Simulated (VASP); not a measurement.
# ZrC (Fm-3m) in VASP: further runs

ZrC is run at these levels: LDA; tasks: single point.

Program: VASP 6.6.1. These are calculated values, not measurements. Logs are shortened: lines on timing, memory, paths and dates and some standing lists are left out, and cuts for length are marked.

### 1 The cell of the first run

It takes space group Fm-3m (No. 225, cubic). Conventional cell: a = 4.642 Å, b = 4.642 Å, c = 4.642 Å, α = 90.00°, β = 90.00°, γ = 90.00°. Within 3.1 Å of Zr (site symmetry m-3m) lie 6 C at 2.32 Å. Within 3.1 Å of C (site symmetry m-3m) lie 6 Zr at 2.32 Å.

### 2 Single point, LDA

File INCAR:

```
SYSTEM = ZrC
PREC     = Accurate       ! precision mode
ENCUT    = 600            ! plane-wave cutoff, eV
EDIFF    = 1E-6           ! SCF threshold, eV
ISMEAR   = 0              ! smearing method
SIGMA    = 0.1            ! smearing width, eV
LREAL    = .False.        ! projectors in reciprocal space
LASPH    = .True.         ! aspherical terms in the spheres
NELM     = 120            ! most SCF steps
ALGO     = Normal         ! electronic algorithm
ISIF     = 2              ! what is computed and relaxed
LWAVE    = .False.        ! write WAVECAR
LCHARG   = .False.        ! write CHGCAR
NBANDS   = 15             ! bands
GGA_COMPAT= .False.
```

File KPOINTS:

```
regular mesh
0
Gamma
  8 8 8
  0 0 0
```

File POSCAR:

```
ZrC
1.0
    0.0000000000      2.3210646209      2.3210646209
    2.3210646209      0.0000000000      2.3210646209
    2.3210646209      2.3210646209      0.0000000000
Zr C
1 1
Direct
    0.5000000000      0.5000000000      0.5000000000
    0.0000000000      0.0000000000      0.0000000000
```

Potentials or basis: VASP PAW LDA potentials, release 64 (Zr_sv, C).

Command:

```console
cat potpaw_LDA.64/Zr_sv/POTCAR potpaw_LDA.64/C/POTCAR > POTCAR
mpirun -np 1 vasp_std > vasp.out
```

OUTCAR:

```text
SYSTEM = ZrC
   PREC = Accurate
   ENCUT = 600
   EDIFF = 1E-6
   ISMEAR = 0
   LREAL = .False.
   LASPH = .True.
   NELM = 120
   ISIF = 2

 ion  position               nearest neighbor table
   1  0.500  0.500  0.500-   2 2.32   2 2.32   2 2.32   2 2.32   2 2.32   2 2.32
   2  0.000  0.000  0.000-   1 2.32   1 2.32   1 2.32   1 2.32   1 2.32   1 2.32

  LATTYP: Found a face centered cubic cell.
 ALAT       =     4.6421292418

  Lattice vectors:

 A1 = (   0.0000000000,   2.3210646209,   2.3210646209)
 A2 = (   2.3210646209,   0.0000000000,   2.3210646209)
 A3 = (   2.3210646209,   2.3210646209,   0.0000000000)

Analysis of symmetry for initial positions (statically):
=====================================================================
 Subroutine PRICEL returns:
 Original cell was already a primitive cell.

 Routine SETGRP: Setting up the symmetry group for a
 face centered cubic supercell.

 Subroutine GETGRP returns: Found 48 space group operations
 (whereof 48 operations were pure point group operations)
 out of a pool of 48 trial point group operations.

The static configuration has the point symmetry O_h .

Analysis of symmetry for dynamics (positions and initial velocities):
=====================================================================
 Subroutine PRICEL returns:
 Original cell was already a primitive cell.

 Routine SETGRP: Setting up the symmetry group for a
 face centered cubic supercell.

 Subroutine GETGRP returns: Found 48 space group operations
 (whereof 48 operations were pure point group operations)
 out of a pool of 48 trial point group operations.

The dynamic configuration has the point symmetry O_h .

 Subroutine INISYM returns: Found 48 space group operations
 (whereof 48 operations are pure point group operations),
 and found     1 'primitive' translations

----------------------------------------------------------------------------------------

                                     Primitive cell

  volume of cell :      25.0087

  direct lattice vectors                    reciprocal lattice vectors
     0.000000000  2.321064621  2.321064621    -0.215418388  0.215418388  0.215418388
     2.321064621  0.000000000  2.321064621     0.215418388 -0.215418388  0.215418388
     2.321064621  2.321064621  0.000000000     0.215418388  0.215418388 -0.215418388

  length of vectors
     3.282481066  3.282481066  3.282481066     0.373115594  0.373115594  0.373115594

  position of ions in fractional coordinates (direct lattice)
     0.500000000  0.500000000  0.500000000
     0.000000000  0.000000000  0.000000000

  ion indices of the primitive-cell ions
   primitive index   ion index
                 1           1
                 2           2

----------------------------------------------------------------------------------------

 KPOINTS: regular mesh

Automatic generation of k-mesh.
 Grid dimensions read from file:
 generate k-points for:    8    8    8

 Generating k-lattice:

  Cartesian coordinates                     Fractional coordinates (reciprocal lattice)
    -0.026927299  0.026927299  0.026927299     0.125000000  0.000000000  0.000000000
     0.026927299 -0.026927299  0.026927299     0.000000000  0.125000000  0.000000000
     0.026927299  0.026927299 -0.026927299     0.000000000  0.000000000  0.125000000

  Length of vectors
     0.046639449  0.046639449  0.046639449

  Shift w.r.t. Gamma in fractional coordinates (k-lattice)
     0.000000000  0.000000000  0.000000000

 Subroutine IBZKPT returns following result:
 ===========================================

 Found     29 irreducible k-points:

 Following reciprocal coordinates:
            Coordinates               Weight
  0.000000  0.000000  0.000000      1.000000
  0.125000  0.000000  0.000000      8.000000
  0.250000  0.000000  0.000000      8.000000
  0.375000  0.000000  0.000000      8.000000
  0.500000  0.000000  0.000000      4.000000
  0.125000  0.125000  0.000000      6.000000
[... 16 lines left out ...]
  0.500000  0.250000  0.125000     48.000000
 -0.375000  0.250000  0.125000     24.000000
 [... further k-points ...]
   k-points           NKPTS =     29   k-points in BZ     NKDIM =     29   number of bands    NBANDS=     15
   number of dos      NEDOS =    301   number of ions     NIONS =      2
   total plane-waves  NPLWV =  21952
   dimension x,y,z NGX =    28 NGY =   28 NGZ =   28
   dimension x,y,z NGXF=    56 NGYF=   56 NGZF=   56
   ions per type =               1   1
   NGX,Y,Z   is equivalent  to a cutoff of  14.18, 14.18, 14.18 a.u.
   NGXF,Y,Z  is equivalent  to a cutoff of  28.36, 28.36, 28.36 a.u.
 SYSTEM =  ZrC
   PREC   = accura    normal or accurate (medium, high low for compatibility)
   ISTART =      0    job   : 0-new  1-cont  2-samecut
   ICHARG =      2    charge: 1-file 2-atom 10-const
   ISPIN  =      1    spin polarized calculation?
   LNONCOLLINEAR =      F non collinear calculations
   LSORBIT =      F    spin-orbit coupling
   LASPH  =      T    aspherical Exc in radial PAW
   ENCUT  =  600.0 eV  44.10 Ry    6.64 a.u.   6.56  6.56  6.56*2*pi/ulx,y,z
   NELM   =    120;   NELMIN=  2; NELMDL= -5     # of ELM steps
   EDIFF  = 0.1E-05   stopping-criterion for ELM
   LREAL  =      F    real-space projection
   EDIFFG = 0.1E-04   stopping-criterion for IOM
   NSW    =      0    number of steps for IOM
   IBRION =     -1    ionic relax: 0-MD 1-quasi-New 2-CG
   NFREE  =      0    steps in history (QN), initial steepest desc. (CG)
   ISIF   =      2    stress and relaxation
   ISYM   =      2    0-nonsym 1-usesym 2-fastsym
   POTIM  = 0.5000    time-step for ionic-motion
   TEBEG  =    0.0;   TEEND  =   0.0 temperature during run
   PSTRESS=    0.0 pullay stress
   NELECT =      16.0000    total number of electrons
   NUPDOWN=      -1.0000    fix difference up-down
   EMIN   =  10.00;   EMAX   =-10.00  energy-range for DOS
   EFERMI =   0.00;   METHOD = LEGACY
   ISMEAR =     0;   SIGMA  =   0.10  broadening in eV -4-tet -1-fermi 0-gaus
   EFERMI_NEDOS =   21; number of points for ismear=-14 and -15
   IALGO  =     38    algorithm
   IMIX   =      4    mixing-type and parameters
     AMIX     =   0.40;   BMIX     =  1.00
     AMIX_MAG =   1.60;   BMIX_MAG =  1.00
  volume/ion in A,a.u.               =      12.50        84.38
  Fermi-wavevector in a.u.,A,eV,Ry     =   1.410645  2.665732 27.074479  1.989918
  Thomas-Fermi vector in A             =   2.532577
   LORBIT       =      0    0 simple, 1 ext, 2 COOP (PROOUT), +10 PAW based schemes
   GGA     = CA    functional components
   LHFCALC =     F    Hartree Fock is set to
   AEXX    =    0.0000 exact exchange contribution
   IVDW    =     0    specifies the selected vdW correction
   LEPSILON=     F    determine dielectric tensor
   LRPA    =     F    only Hartree local field effects (RPA)
 non-spin polarized calculation
 Gauss-broadening in eV      SIGMA  =   0.10
  energy-cutoff  :      600.00
  volume of cell :       25.01
 maximum number of plane-waves:       869
 NGX is ok and might be reduce to    28

 number of electron      16.0000000 magnetization

 Free energy of the ion-electron system (eV)
  ---------------------------------------------------
  ext. energy  EPLUGINS =         0.00000000
  ---------------------------------------------------
  free energy    TOTEN  =       -21.27731707 eV

  energy without entropy =      -21.27522192  energy(sigma->0) =      -21.27626949

 E-fermi :   9.8364     XC(G=0): -12.5412

 val. band max:        9.8041726793   @ k =   0.1250   0.1250   0.0000
 cond. band min:      10.0078610649   @ k =   0.5000   0.5000   0.0000
 fundamental gap:      0.2036883856
 Fermi energy:         9.8363915009

 k-point     1 :       0.0000    0.0000    0.0000
  band No.  band energies     occupation
      1     -37.7775      2.00000
      2     -15.6094      2.00000
      3     -15.6094      2.00000
      4     -15.6094      2.00000
      5      -1.3911      2.00000
      6      10.8409      0.00000
      7      10.8409      0.00000
      8      10.8409      0.00000
      9      10.9344      0.00000
     10      10.9344      0.00000
     11      10.9344      0.00000
     12      12.7920      0.00000
     13      12.7920      0.00000
     14      17.7166      0.00000
     15      20.4149      0.00000

 k-point     2 :       0.1250    0.0000    0.0000
  band No.  band energies     occupation
      1     -37.7595      2.00000
      2     -15.7669      2.00000
      3     -15.6229      2.00000
      4     -15.6229      2.00000
      5      -1.0160      2.00000
      6       9.0928      2.00000
      7       9.4614      2.00000
      8       9.4614      2.00000
      9      11.4664      0.00000
     10      11.4664      0.00000
     11      11.9711      0.00000
     12      14.4039      0.00000
     13      14.4039      0.00000
     14      18.3811      0.00000
     15      21.3913      0.00000

 k-point     3 :       0.2500    0.0000    0.0000
  band No.  band energies     occupation
      1     -37.7158      2.00000
      2     -16.1290      2.00000
      3     -15.6551      2.00000
      4     -15.6551      2.00000
      5      -0.0389      2.00000
      6       7.0957      2.00000
      7       8.0387      2.00000
      8       8.0387      2.00000
      9      12.4852      0.00000
     10      12.4852      0.00000
     11      12.7403      0.00000
     12      16.9251      0.00000
     13      16.9251      0.00000
     14      19.3631      0.00000
     15      23.3028      0.00000
[... 343 lines left out ...]
 k-point    23 :       0.5000    0.2500    0.1250
  band No.  band energies     occupation
      1     -37.6475      2.00000
      2     -16.3755      2.00000
      3     -15.9350      2.00000
      4     -15.7575      2.00000
      5       0.9133      2.00000
      6       5.7642      2.00000
      7       7.3828      2.00000
      8       7.6936      2.00000
      9      12.2072      0.00000
     10      14.6798      0.00000
     11      15.1320      0.00000
     12      16.8699      0.00000
     13      19.0312      0.00000
     14      20.9574      0.00000
     15      24.0222      0.00000

 k-point    24 :      -0.3750    0.2500    0.1250
  band No.  band energies     occupation
      1     -37.6326      2.00000
      2     -16.4530      2.00000
      3     -15.9596      2.00000
      4     -15.7872      2.00000
      5       1.1567      2.00000
      6       5.5280      2.00000
      7       7.3356      2.00000
      8       7.4050      2.00000
      9      13.3556      0.00000
     10      13.7932      0.00000
     11      15.3503      0.00000
     12      18.3315      0.00000
     13      19.0542      0.00000
     14      20.4817      0.00000
     15      23.9430      0.00000

 [... further k-points ...]

------------------------ aborting loop because EDIFF is reached ----------------------------------------

  FORCE on cell =-STRESS in cart. coord.  units (eV):
  Direction    XX          YY          ZZ          XY          YZ          ZX
  --------------------------------------------------------------------------------------
  -------------------------------------------------------------------------------------
  Total        0.0687191      0.0687191      0.0687191      0.0000000      0.0000000      0.0000000
  in kB        4.4024669      4.4024669      4.4024669      0.0000000      0.0000000      0.0000000
  external PRESSURE =       4.4024669 kB  Pullay stress =       0.0000000 kB

 VOLUME and BASIS-vectors are now :
 -----------------------------------------------------------------------------
  energy-cutoff  :      600.00
  volume of cell :       25.01
      direct lattice vectors                 reciprocal lattice vectors
     0.000000000  2.321064621  2.321064621    -0.215418388  0.215418388  0.215418388
     2.321064621  0.000000000  2.321064621     0.215418388 -0.215418388  0.215418388
     2.321064621  2.321064621  0.000000000     0.215418388  0.215418388 -0.215418388

 POSITION                                       TOTAL-FORCE (eV/Angst)
 -----------------------------------------------------------------------------------
      2.32106      2.32106      2.32106         0.000000      0.000000      0.000000
      0.00000      0.00000      0.00000         0.000000     -0.000000     -0.000000
 -----------------------------------------------------------------------------------
    total drift:                                0.000000      0.000000      0.000000

  FREE ENERGIE OF THE ION-ELECTRON SYSTEM (eV)
  ---------------------------------------------------
  free  energy   TOTEN  =       -21.2773170682 eV

  energy  without entropy=      -21.2752219188  energy(sigma->0) =      -21.27626949
```

Run time: 10 s. Hardware: 1 thread of Intel Xeon 8481C, shared host; peak memory 0.15 GiB.

What came out:

```yaml
Free_energy: -21.2773 eV
Pressure: 0.4 GPa
Band_gap_on_the_k_mesh: zero (bands 8 and 9 overlap by 1.33 eV)
```

### 3 Single point, LDA

File INCAR:

```
  PREC = Accurate
  ENCUT = 600
  EDIFF = 1E-6
  ISMEAR = -1
  SIGMA = 0.15
  LREAL = False
  LASPH = True
  NELM = 120
  ALGO = Normal
  ISIF = 2
  LWAVE = False
  LCHARG = True
  LELF = True
  LVHAR = True
  NBANDS = 15
  GGA_COMPAT = False
```

File KPOINTS:

```
Automatic mesh
0
Gamma
  12 12 12
```

File POSCAR:

```
ZrC
1.0
    0.0000000000      2.3212772116      2.3212772116
    2.3212772116      0.0000000000      2.3212772116
    2.3212772116      2.3212772116      0.0000000000
Zr C
1 1
Direct
    0.5000000000      0.5000000000      0.5000000000
    0.0000000000      0.0000000000      0.0000000000
```

Potentials or basis: VASP PAW LDA potentials, release 64 (Zr_sv, C).

Command:

```console
cat potpaw_LDA.64/Zr_sv/POTCAR potpaw_LDA.64/C/POTCAR > POTCAR
mpirun -np 1 vasp_std > vasp.out
```

Wall time 41 s (1 thread of Intel Xeon 8481C, shared host); peak memory 0.16 GiB.

Results (log left out):

```
Free energy            : -21.2902 eV
Pressure               : 0.5 GPa
Band gap on the k mesh : zero (bands 8 and 9 overlap by 1.33 eV)
```

Levels at points of the mesh, in eV from the Fermi level:
```
           k point  band 6  band 7  band 8  band 9  band 10  band 11
(0.00, 0.00, 0.00)    0.95    0.95    0.95    1.05     1.05     1.05
(0.50, 0.00, 0.00)   -5.45   -3.07   -3.07    4.66     4.66     5.52
(0.50, 0.50, 0.00)   -1.95   -1.93    0.11    0.11     4.65     5.90
```

The gap in the log of VASP goes by the Fermi energy; the results here count the filled bands.